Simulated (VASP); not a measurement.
# Pt (Fm-3m) in VASP: a series of runs

Runs on Pt. Level: r2SCAN. Tasks: relaxation of cell and atoms.

Everything below comes from runs of VASP 6.6.1. Logs are shortened: lines on timing, memory, paths and dates and some standing lists are left out, and cuts for length are marked.

### Step 1. The cell of the first run

It takes space group Fm-3m (No. 225, cubic). The conventional cell has a = 3.920 Å, b = 3.920 Å, c = 3.920 Å, α = 90.00°, β = 90.00°, γ = 90.00°. Within 3.7 Å of Pt (site symmetry m-3m) lie 12 Pt at 2.77 Å.

### Step 2. Relaxation of cell and atoms, r2SCAN, target pressure 20 GPa, at which the enthalpy is minimised

Input file POSCAR:

```
Pt
1.0
    0.0000000000      1.9600000000      1.9600000000
    1.9600000000      0.0000000000      1.9600000000
    1.9600000000      1.9600000000      0.0000000000
Pt
1
Direct
    0.0000000000      0.0000000000      0.0000000000
```

Input file INCAR.step1:

```
SYSTEM = Pt
PREC     = Accurate       ! precision mode
ENCUT    = 550            ! plane-wave cutoff, eV
ISMEAR   = -1             ! smearing method
SIGMA    = 0.05           ! smearing width, eV
LREAL    = .FALSE.        ! projectors in reciprocal space
LASPH    = .TRUE.         ! aspherical terms in the spheres
NELM     = 120            ! most SCF steps
GGA      = PE             ! functional
ALGO     = Normal         ! electronic algorithm
EDIFF    = 1E-5           ! SCF threshold, eV
LWAVE    = .TRUE.         ! write WAVECAR
LCHARG   = .FALSE.        ! write CHGCAR
GGA_COMPAT= .FALSE.      
IBRION   = 2              ! ionic algorithm
ISIF     = 3              ! what is computed and relaxed
EDIFFG   = -0.005         ! ionic threshold
NELMIN   = 4            
NSW      = 100            ! ionic steps
```

Input file INCAR.step2:

```
SYSTEM = Pt
PREC     = Accurate       ! precision mode
ENCUT    = 550            ! plane-wave cutoff, eV
EDIFF    = 1E-7           ! SCF threshold, eV
ISMEAR   = -1             ! smearing method
SIGMA    = 0.05           ! smearing width, eV
LREAL    = .FALSE.        ! projectors in reciprocal space
LASPH    = .TRUE.         ! aspherical terms in the spheres
NELM     = 120            ! most SCF steps
ALGO     = Normal         ! electronic algorithm
ISIF     = 3              ! what is computed and relaxed
LWAVE    = .FALSE.        ! write WAVECAR
LCHARG   = .FALSE.        ! write CHGCAR
METAGGA  = R2SCAN         ! meta-GGA
LMIXTAU  = .TRUE.       
IBRION   = 2              ! ionic algorithm
NSW      = 50             ! ionic steps
EDIFFG   = -0.01          ! ionic threshold
PSTRESS  = 200.0        
ISTART   = 1            
GGA_COMPAT= .FALSE.      
NELMIN   = 4
```

Input file KPOINTS:

```
regular mesh
0
G
  10 10 10
  0 0 0
```

Potentials or basis: VASP PAW PBE potentials, release 64 (Pt).

Launch:

```
$ cat potpaw_PBE.64/Pt/POTCAR > POTCAR
$ cp INCAR.step1 INCAR
$ mpirun -np 1 vasp_std > vasp.out
$ cp INCAR.step2 INCAR
$ mpirun -np 1 vasp_std > vasp.out
```

OUTCAR:

```text
SYSTEM = Pt
   PREC = Accurate
   ENCUT = 550
   EDIFF = 1E-7
   ISMEAR = -1
   LREAL = .FALSE.
   LASPH = .TRUE.
   NELM = 120
   ISIF = 3
   METAGGA = R2SCAN
   IBRION = 2
   NSW = 50
   EDIFFG = -0.01
   PSTRESS = 200.0
   ISTART = 1
   NELMIN = 4

 ion  position               nearest neighbor table
   1  0.000  0.000  0.000-

  LATTYP: Found a face centered cubic cell.
 ALAT       =     3.9200000000

  Lattice vectors:

 A1 = (   0.0000000000,   1.9600000000,   1.9600000000)
 A2 = (   1.9600000000,   0.0000000000,   1.9600000000)
 A3 = (   1.9600000000,   1.9600000000,   0.0000000000)

Analysis of symmetry for initial positions (statically):
=====================================================================
 Subroutine PRICEL returns:
 Original cell was already a primitive cell.

 Routine SETGRP: Setting up the symmetry group for a
 face centered cubic supercell.

 Subroutine GETGRP returns: Found 48 space group operations
 (whereof 48 operations were pure point group operations)
 out of a pool of 48 trial point group operations.

The static configuration has the point symmetry O_h .

Analysis of symmetry for dynamics (positions and initial velocities):
=====================================================================
 Subroutine PRICEL returns:
 Original cell was already a primitive cell.

 Routine SETGRP: Setting up the symmetry group for a
 face centered cubic supercell.

 Subroutine GETGRP returns: Found 48 space group operations
 (whereof 48 operations were pure point group operations)
 out of a pool of 48 trial point group operations.

The dynamic configuration has the point symmetry O_h .

 Subroutine INISYM returns: Found 48 space group operations
 (whereof 48 operations are pure point group operations),
 and found     1 'primitive' translations

----------------------------------------------------------------------------------------

                                     Primitive cell

  volume of cell :      15.0591

  direct lattice vectors                    reciprocal lattice vectors
     0.000000000  1.960000000  1.960000000    -0.255102041  0.255102041  0.255102041
     1.960000000  0.000000000  1.960000000     0.255102041 -0.255102041  0.255102041
     1.960000000  1.960000000  0.000000000     0.255102041  0.255102041 -0.255102041

  length of vectors
     2.771858582  2.771858582  2.771858582     0.441849696  0.441849696  0.441849696

  position of ions in fractional coordinates (direct lattice)
     0.000000000  0.000000000  0.000000000

  ion indices of the primitive-cell ions
   primitive index   ion index
                 1           1

----------------------------------------------------------------------------------------

 KPOINTS: regular mesh

Automatic generation of k-mesh.
 Grid dimensions read from file:
 generate k-points for:   10   10   10

 Generating k-lattice:

  Cartesian coordinates                     Fractional coordinates (reciprocal lattice)
    -0.025510204  0.025510204  0.025510204     0.100000000  0.000000000  0.000000000
     0.025510204 -0.025510204  0.025510204     0.000000000  0.100000000  0.000000000
     0.025510204  0.025510204 -0.025510204     0.000000000  0.000000000  0.100000000

  Length of vectors
     0.044184970  0.044184970  0.044184970

  Shift w.r.t. Gamma in fractional coordinates (k-lattice)
     0.000000000  0.000000000  0.000000000

 Subroutine IBZKPT returns following result:
 ===========================================

 Found     47 irreducible k-points:

 Following reciprocal coordinates:
            Coordinates               Weight
  0.000000  0.000000  0.000000      1.000000
  0.100000  0.000000  0.000000      8.000000
  0.200000  0.000000  0.000000      8.000000
  0.300000  0.000000  0.000000      8.000000
  0.400000  0.000000  0.000000      8.000000
  0.500000  0.000000  0.000000      4.000000
[... 16 lines left out ...]
  0.300000  0.300000  0.000000      6.000000
  0.400000  0.300000  0.000000     24.000000
 [... further k-points ...]
   k-points           NKPTS =     47   k-points in BZ     NKDIM =     47   number of bands    NBANDS=      9
   number of dos      NEDOS =    301   number of ions     NIONS =      1
   total plane-waves  NPLWV =  13824
   dimension x,y,z NGX =    24 NGY =   24 NGZ =   24
   dimension x,y,z NGXF=    48 NGYF=   48 NGZF=   48
   ions per type =               1
   NGX,Y,Z   is equivalent  to a cutoff of  14.39, 14.39, 14.39 a.u.
   NGXF,Y,Z  is equivalent  to a cutoff of  28.79, 28.79, 28.79 a.u.
 SYSTEM =  Pt
   PREC   = accura    normal or accurate (medium, high low for compatibility)
   ISTART =      1    job   : 0-new  1-cont  2-samecut
   ICHARG =      0    charge: 1-file 2-atom 10-const
   ISPIN  =      1    spin polarized calculation?
   LNONCOLLINEAR =      F non collinear calculations
   LSORBIT =      F    spin-orbit coupling
   LASPH  =      T    aspherical Exc in radial PAW
   ENCUT  =  550.0 eV  40.42 Ry    6.36 a.u.   5.30  5.30  5.30*2*pi/ulx,y,z
   NELM   =    120;   NELMIN=  4; NELMDL=  0     # of ELM steps
   EDIFF  = 0.1E-06   stopping-criterion for ELM
   LREAL  =      F    real-space projection
   EDIFFG = -.1E-01   stopping-criterion for IOM
   NSW    =     50    number of steps for IOM
   IBRION =      2    ionic relax: 0-MD 1-quasi-New 2-CG
   NFREE  =      1    steps in history (QN), initial steepest desc. (CG)
   ISIF   =      3    stress and relaxation
   ISYM   =      2    0-nonsym 1-usesym 2-fastsym
   POTIM  = 0.5000    time-step for ionic-motion
   TEBEG  =    0.0;   TEEND  =   0.0 temperature during run
   PSTRESS=  200.0 pullay stress
   NELECT =      10.0000    total number of electrons
   NUPDOWN=      -1.0000    fix difference up-down
   EMIN   =  10.00;   EMAX   =-10.00  energy-range for DOS
   EFERMI =   0.00;   METHOD = LEGACY
   ISMEAR =    -1;   SIGMA  =   0.05  broadening in eV -4-tet -1-fermi 0-gaus
   EFERMI_NEDOS =   21; number of points for ismear=-14 and -15
   IALGO  =     38    algorithm
   IMIX   =      4    mixing-type and parameters
     AMIX     =   0.40;   BMIX     =  1.00
     AMIX_MAG =   1.60;   BMIX_MAG =  1.00
  volume/ion in A,a.u.               =      15.06       101.62
  Fermi-wavevector in a.u.,A,eV,Ry     =   1.428265  2.699029 27.755077  2.039941
  Thomas-Fermi vector in A             =   2.548345
   LORBIT       =      0    0 simple, 1 ext, 2 COOP (PROOUT), +10 PAW based schemes
   METAGGA = R2SCAN    functional components
   LHFCALC =     F    Hartree Fock is set to
   AEXX    =    0.0000 exact exchange contribution
   IVDW    =     0    specifies the selected vdW correction
   LEPSILON=     F    determine dielectric tensor
   LRPA    =     F    only Hartree local field effects (RPA)
 conjugate gradient relaxation of ions
 non-spin polarized calculation
  energy-cutoff  :      550.00
  volume of cell :       15.06
 maximum number of plane-waves:       459
 NGX is ok and might be reduce to    24

--------------------------------------- Ionic step        1  -------------------------------------------

 number of electron      10.0000000 magnetization

 Free energy of the ion-electron system (eV)
  ---------------------------------------------------
  ext. energy  EPLUGINS =         0.00000000
  ---------------------------------------------------
  free energy    TOTEN  =       -51.48480335 eV

  energy without entropy =      -51.47356490  energy(sigma->0) =      -51.47918413

------------------------ aborting loop because EDIFF is reached ----------------------------------------

  FORCE on cell =-STRESS in cart. coord.  units (eV):
  Direction    XX          YY          ZZ          XY          YZ          ZX
  --------------------------------------------------------------------------------------
  -------------------------------------------------------------------------------------
  Total        0.4988462      0.4988462      0.4988462      0.0000000      0.0000000      0.0000000
  in kB       53.0736612     53.0736612     53.0736612      0.0000000      0.0000000      0.0000000
  external PRESSURE =    -146.9263388 kB  Pullay stress =     200.0000000 kB

 VOLUME and BASIS-vectors are now :
 -----------------------------------------------------------------------------
  energy-cutoff  :      550.00
  volume of cell :       15.06
      direct lattice vectors                 reciprocal lattice vectors
     0.000000000  1.960000000  1.960000000    -0.255102041  0.255102041  0.255102041
     1.960000000  0.000000000  1.960000000     0.255102041 -0.255102041  0.255102041
     1.960000000  1.960000000  0.000000000     0.255102041  0.255102041 -0.255102041
[... 118 lines left out ...]
  FREE ENERGIE OF THE ION-ELECTRON SYSTEM (eV)
  ---------------------------------------------------
  free  energy   TOTEN  =       -51.4370019597 eV

  energy  without entropy=      -51.4271389865  energy(sigma->0) =      -51.43207047

  enthalpy is  TOTEN    =       -49.6356426447 eV   P V=        1.8013593150

--------------------------------------- Ionic step        5  -------------------------------------------

 number of electron      10.0000000 magnetization

 Free energy of the ion-electron system (eV)
  ---------------------------------------------------
  ext. energy  EPLUGINS =         0.00000000
  ---------------------------------------------------
  free energy    TOTEN  =       -51.43546563 eV

  energy without entropy =      -51.42562942  energy(sigma->0) =      -51.43054753

 E-fermi :  11.9177     XC(G=0): -14.9560

 val. band max:       11.8604461998   @ k =   0.5000   0.5000   0.0000
 cond. band min:      11.9442629220   @ k =   0.5000   0.0000   0.0000
 fundamental gap:      0.0838167222
 Fermi energy:        11.9177407029

 k-point     1 :       0.0000    0.0000    0.0000
  band No.  band energies     occupation
      1       0.8694      2.00000
      2       7.6924      2.00000
      3       7.6924      2.00000
      4       7.6924      2.00000
      5      10.0324      2.00000
      6      10.0324      2.00000
      7      27.2406      0.00000
      8      32.6818      0.00000
      9      32.6818      0.00000

 k-point     2 :       0.1000    0.0000    0.0000
  band No.  band energies     occupation
      1       1.3015      2.00000
      2       7.5045      2.00000
      3       7.8590      2.00000
      4       7.8590      2.00000
      5       9.9459      2.00000
      6       9.9459      2.00000
      7      27.9093      0.00000
      8      30.8812      0.00000
      9      33.3582      0.00000
[... 253 lines left out ...]
 k-point    24 :       0.4000    0.3000    0.0000
  band No.  band energies     occupation
      1       4.6339      2.00000
      2       5.2529      2.00000
      3       9.0140      2.00000
      4      10.4278      2.00000
      5      11.8173      1.76360
      6      12.1689      0.01309
      7      24.8813      0.00000
      8      27.2894      0.00000
      9      27.9287      0.00000

 [... further k-points ...]

------------------------ aborting loop because EDIFF is reached ----------------------------------------

  FORCE on cell =-STRESS in cart. coord.  units (eV):
  Direction    XX          YY          ZZ          XY          YZ          ZX
  --------------------------------------------------------------------------------------
  -------------------------------------------------------------------------------------
  Total        1.8050584      1.8050584      1.8050584     -0.0000000      0.0000000     -0.0000000
  in kB      200.5829233    200.5829233    200.5829233     -0.0000000      0.0000000     -0.0000000
  external PRESSURE =       0.5829233 kB  Pullay stress =     200.0000000 kB

 VOLUME and BASIS-vectors are now :
 -----------------------------------------------------------------------------
  energy-cutoff  :      550.00
  volume of cell :       14.42
      direct lattice vectors                 reciprocal lattice vectors
     0.000000000  1.931787266  1.931787266    -0.258827671  0.258827671  0.258827671
     1.931787266  0.000000000  1.931787266     0.258827671 -0.258827671  0.258827671
     1.931787266  1.931787266 -0.000000000     0.258827671  0.258827671 -0.258827671

 POSITION                                       TOTAL-FORCE (eV/Angst)
 -----------------------------------------------------------------------------------
      0.00000      0.00000      0.00000         0.000000      0.000000      0.000000
 -----------------------------------------------------------------------------------
    total drift:                               -0.000000     -0.000000      0.000000

  FREE ENERGIE OF THE ION-ELECTRON SYSTEM (eV)
  ---------------------------------------------------
  free  energy   TOTEN  =       -51.4354656316 eV

  energy  without entropy=      -51.4256294213  energy(sigma->0) =      -51.43054753

  enthalpy is  TOTEN    =       -49.6356529562 eV   P V=        1.7998126754

 reached required accuracy - stopping structural energy minimisation
```

Run time: 4.1 min. Hardware: 1 thread of Intel Xeon 8259CL, shared host; peak memory 0.16 GiB.

What came out:

```yaml
Free_energy: -51.4355 eV
Relaxed_volume: 14.42 Å³/atom
Relaxed_cell: a = 2.732 Å, b = 2.732 Å, c = 2.732 Å, α = 60.00°, β = 60.00°, γ = 60.00°
Space_group_after_relaxing_to_0.1_Å: Fm-3m (No. 225)
Energy_change_on_relaxing_the_run_minimises_the_enthalpy: +49.3 meV/atom
Ionic_steps: 5
Pressure_after_relaxing: 20.1 GPa
Band_gap_on_the_k_mesh: zero (bands 5 and 6 overlap by 2.54 eV)
```

The path:
```tsv
step	energy change (eV)	largest force (eV/Å)	pressure (GPa)	volume (Å³)
1	0.0000	0.0000	5.31	15.06
2	0.8550	0.0000	112.60	12.25
3	0.0438	0.0000	18.88	14.46
4	0.0478	0.0000	19.74	14.43
5	0.0493	0.0000	20.06	14.42
```

Final structure:
```yaml
crystal:
  lattice:
    - [0.00000, 1.93179, 1.93179]
    - [1.93179, 0.00000, 1.93179]
    - [1.93179, 1.93179, 0.00000]
  atoms:
    - { symbol: Pt, position: [0.00000, 0.00000, 0.00000] }
```

Levels at points of the mesh, in eV from the Fermi level:
```
           k point  band 1  band 2  band 3  band 4  band 5  band 6  band 7  band 8  band 9
(0.00, 0.00, 0.00)  -11.05   -4.23   -4.23   -4.23   -1.89   -1.89   15.32   20.76   20.76
(0.50, 0.00, 0.00)   -8.09   -4.33   -4.33   -0.51    0.03    0.03    6.52   14.98   20.28
(0.50, 0.50, 0.00)   -7.85   -7.39   -0.06    0.56    0.56    1.85    9.86   12.17   12.17
```

Caveat: the cell is relaxed towards a set pressure, so the run minimises the enthalpy, not the energy; the PAW data sets were made with another functional, which shifts forces and pressure a little; spin-orbit coupling is left out, which moves the levels of the heavy elements.

### Step 3. Relaxation of cell and atoms, r2SCAN, target pressure 30 GPa, at which the enthalpy is minimised

POSCAR is that of step 2.

Input file INCAR.step1:

```
SYSTEM = Pt
PREC     = Accurate       ! precision mode
ENCUT    = 550            ! plane-wave cutoff, eV
ISMEAR   = -1             ! smearing method
SIGMA    = 0.05           ! smearing width, eV
LREAL    = .False.        ! projectors in reciprocal space
LASPH    = .True.         ! aspherical terms in the spheres
NELM     = 120            ! most SCF steps
GGA      = PE             ! functional
ALGO     = Normal         ! electronic algorithm
EDIFF    = 1E-5           ! SCF threshold, eV
LWAVE    = .True.         ! write WAVECAR
LCHARG   = .False.        ! write CHGCAR
GGA_COMPAT= .False.      
IBRION   = 2              ! ionic algorithm
ISIF     = 3              ! what is computed and relaxed
EDIFFG   = -0.005         ! ionic threshold
NELMIN   = 4            
NSW      = 100            ! ionic steps
```

Input file INCAR.step2:

```
SYSTEM = Pt
PREC     = Accurate       ! precision mode
ENCUT    = 550            ! plane-wave cutoff, eV
EDIFF    = 1E-7           ! SCF threshold, eV
ISMEAR   = -1             ! smearing method
SIGMA    = 0.05           ! smearing width, eV
LREAL    = .False.        ! projectors in reciprocal space
LASPH    = .True.         ! aspherical terms in the spheres
NELM     = 120            ! most SCF steps
ALGO     = Normal         ! electronic algorithm
ISIF     = 3              ! what is computed and relaxed
LWAVE    = .False.        ! write WAVECAR
LCHARG   = .False.        ! write CHGCAR
METAGGA  = R2SCAN         ! meta-GGA
LMIXTAU  = .True.       
IBRION   = 2              ! ionic algorithm
NSW      = 50             ! ionic steps
EDIFFG   = -0.01          ! ionic threshold
PSTRESS  = 300.0        
ISTART   = 1            
GGA_COMPAT= .False.      
NELMIN   = 4
```

Input file KPOINTS:

```
regular mesh
0
Gamma
  10 10 10
  0 0 0
```

Potentials or basis: VASP PAW PBE potentials, release 64 (Pt).

Launch:

```
$ cat potpaw_PBE.64/Pt/POTCAR > POTCAR
$ cp INCAR.step1 INCAR
$ mpirun -np 1 vasp_std > vasp.out
$ cp INCAR.step2 INCAR
$ mpirun -np 1 vasp_std > vasp.out
```

Wall time 4.8 min (1 thread of Intel Xeon 8259CL, shared host); peak memory 0.16 GiB.

The run converged. Its results:

| Property | Result |
| --- | --- |
| Free energy | -51.3807 eV |
| Relaxed volume | 14.07 Å³/atom |
| Relaxed cell | a = 2.710 Å, b = 2.710 Å, c = 2.710 Å, α = 60.00°, β = 60.00°, γ = 60.00° |
| Space group after relaxing (to 0.1 Å) | Fm-3m (No. 225) |
| Energy change on relaxing (the run minimises the enthalpy) | +104.1 meV/atom |
| Ionic steps | 5 |
| Pressure after relaxing | 30.0 GPa |
| Band gap on the k mesh | zero (bands 5 and 6 overlap by 2.65 eV) |

Step by step:
| step | energy change (eV) | largest force (eV/Å) | pressure (GPa) | volume (Å³) |
| --- | --- | --- | --- | --- |
| 1 | 0.0000 | 0.0000 | 5.31 | 15.06 |
| 2 | 2.8058 | 0.0000 | 275.19 | 10.55 |
| 3 | 0.0831 | 0.0000 | 26.48 | 14.18 |
| 4 | 0.0961 | 0.0000 | 28.70 | 14.11 |
| 5 | 0.1041 | 0.0000 | 30.02 | 14.07 |

Final structure:
```yaml
crystal:
  lattice:
    - [0.00000, 1.91591, 1.91591]
    - [1.91591, 0.00000, 1.91591]
    - [1.91591, 1.91591, 0.00000]
  atoms:
    - { symbol: Pt, position: [0.00000, 0.00000, 0.00000] }
```

Levels at points of the mesh, in eV from the Fermi level:
| k point | band 3 | band 4 | band 5 | band 6 | band 7 | band 8 |
| --- | --- | --- | --- | --- | --- | --- |
| (0.00, 0.00, 0.00) | -4.40 | -4.40 | -1.96 | -1.96 | 15.23 | 20.82 |
| (0.50, 0.00, 0.00) | -4.52 | -0.62 | 0.03 | 0.03 | 6.74 | 14.89 |
| (0.50, 0.50, 0.00) | -0.05 | 0.59 | 0.59 | 1.80 | 10.16 | 12.25 |

Caveat: the cell is relaxed towards a set pressure, so the run minimises the enthalpy, not the energy; the PAW data sets were made with another functional, which shifts forces and pressure a little; spin-orbit coupling is left out, which moves the levels of the heavy elements.

The gap in the log of VASP goes by the Fermi energy; the results here count the filled bands.